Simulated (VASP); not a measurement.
**TaF3: single point with PBE+U**

The system is TaF3.

```xyz
8
Lattice="3.9012 0.0000 0.0000 0.0000 3.9012 0.0000 0.0000 0.0000 7.8024" Properties=species:S:1:pos:R:3 pbc="T T T"
Ta    0.0000    0.0000    0.0000
Ta    0.0000    0.0000    3.9012
F     1.9506    0.0000    0.0000
F     0.0000    1.9506    0.0000
F     0.0000    0.0000    1.9506
F     1.9506    0.0000    3.9012
F     0.0000    1.9506    3.9012
F     0.0000    0.0000    5.8518
```

| Item | Value |
| --- | --- |
| Program | VASP 6.6.1 |
| Task | single point |
| Functional | PBE |
| Potentials or basis | VASP PAW PBE potentials, release 64 (Ta_pv, F) |
| Cutoff | 600 eV |
| k mesh | 5 × 5 × 3 |
| Occupations | gaussian, width 0.05 eV |
| Spin | collinear spin |
| Starting moments | [2.0, -2.0, 0.0, 0.0, 0.0, 0.0, 0.0, 0.0] μB |
| Hubbard terms | Ta d U = 8.0 eV |
| Dipole correction | no |
| Further INCAR settings | ALGO = Normal; EDIFF = 1e-06; NBANDS = 46 |

```json
{"Pressure": "46.5 GPa", "Band gap on the k mesh": "1.28 eV", "Net moment": "0.00 μB per cell", "Site moments": "Ta +1.66, -1.66; F +0.02, +0.00, -0.02 (each value once) μB", "Valence electrons inside the program's atomic spheres": "Ta 9.03; F 6.22, 6.21 (each value once)"}
```

Stress tensor (GPa, compression positive):
```
44.40  0.00  0.00
 0.00 44.40  0.00
 0.00  0.00 50.72
```

Levels at points of the mesh, in eV from the valence-band top:
Spin up:
| k point | band 30 | band 31 | band 32 | band 33 | band 34 | band 35 |
| --- | --- | --- | --- | --- | --- | --- |
| (0.00, 0.00, 0.00) | -6.66 | -1.56 | -1.56 | 1.28 | 2.51 | 3.40 |
Spin down:
```tsv
k point	band 28	band 29	band 30	band 31	band 32	band 33	band 34	band 35	band 36	band 37
(0.00, 0.00, 0.00)	-6.72	-6.66	-6.66	-1.56	-1.56	1.28	2.51	3.40	4.15	4.26
```

Eigenvalues of the final occupation matrices:
| site | spin | trace | eigenvalues |
| --- | --- | --- | --- |
| site 1 d | 1 | 2.11 | 0.05 0.17 0.17 0.86 0.86 |
| site 1 d | 2 | 0.45 | 0.04 0.05 0.05 0.16 0.16 |
| site 2 d | 1 | 0.45 | 0.04 0.05 0.05 0.16 0.16 |
| site 2 d | 2 | 2.11 | 0.05 0.17 0.17 0.86 0.86 |

Wall time 4.4 min on 1 thread of Oxide Virtual Turin-like Processor (shared host), peak memory 0.31 GiB.

Caveat: the stress differs along the axes, from 44 to 51 GPa; spin-orbit coupling is left out, which moves the levels of the heavy elements; an odd mesh through Γ misses points on the zone boundary, where band edges can lie.
